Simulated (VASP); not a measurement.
A run of VASP 6.6.1 is set up as follows.

INCAR

```
SYSTEM = RuS2
PREC = Accurate
ENCUT = 500
EDIFF = 1E-7
ISMEAR = 0
SIGMA = 0.05
LREAL = .False.
LASPH = .True.
NELM = 200
ALGO = Normal
ISIF = 4
LWAVE = .False.
LCHARG = .False.
ISPIN = 2
MAGMOM = 0.58 0 0
LORBIT = 11
LMAXMIX = 4
GGA = PE
IBRION = 2
NSW = 60
EDIFFG = -0.01
GGA_COMPAT = .False.
NELMIN = 4
```

KPOINTS

```
regular mesh
0
Gamma
  12 12 8
  0 0 0
```

Contents of POSCAR:

```
RuS2
1.0
    3.4590873733      0.0000000000      0.0000000000
   -1.7295436866      2.9956575392      0.0000000000
    0.0000000000      0.0000000000      5.1935138830
Ru S
1 2
Direct
    0.0000000000      0.0000000000      0.0000000000
    0.3333333333      0.6666666667      0.2537758778
    0.6666666667      0.3333333333      0.7462241222
```

Potentials or basis: VASP PAW PBE potentials, release 64 (Ru_pv, S).

The run is started by

```bash
$ cat potpaw_PBE.64/Ru_pv/POTCAR potpaw_PBE.64/S/POTCAR > POTCAR
$ mpirun -np 1 vasp_std > vasp.out
```

Q: What does it give for the net moment?

A: 0.89 μB per cell.

Q: Estimate the site moments.

A: Ru +0.64; S +0.07 μB.

Step by step:
| step | energy change (eV) | largest force (eV/Å) | pressure (GPa) | volume (Å³) |
| --- | --- | --- | --- | --- |
| 1 | 0.0000 | 0.2376 | -2.58 | 53.82 |
| 2 | -0.0050 | 0.1199 | -1.70 | 53.82 |
| 3 | -0.0070 | 0.0056 | -0.73 | 53.82 |
| 4 | -0.0070 | 0.0139 | -0.67 | 53.82 |
| 5 | -0.0071 | 0.0088 | -0.65 | 53.82 |
| 6 | -0.0071 | 0.0032 | -0.63 | 53.82 |

The PBE cell relaxation behind this (3 atoms in its input) took 6.2 min on one MPI rank of Intel Xeon 6975P-C (Granite Rapids). The host was shared, so the time is rough.
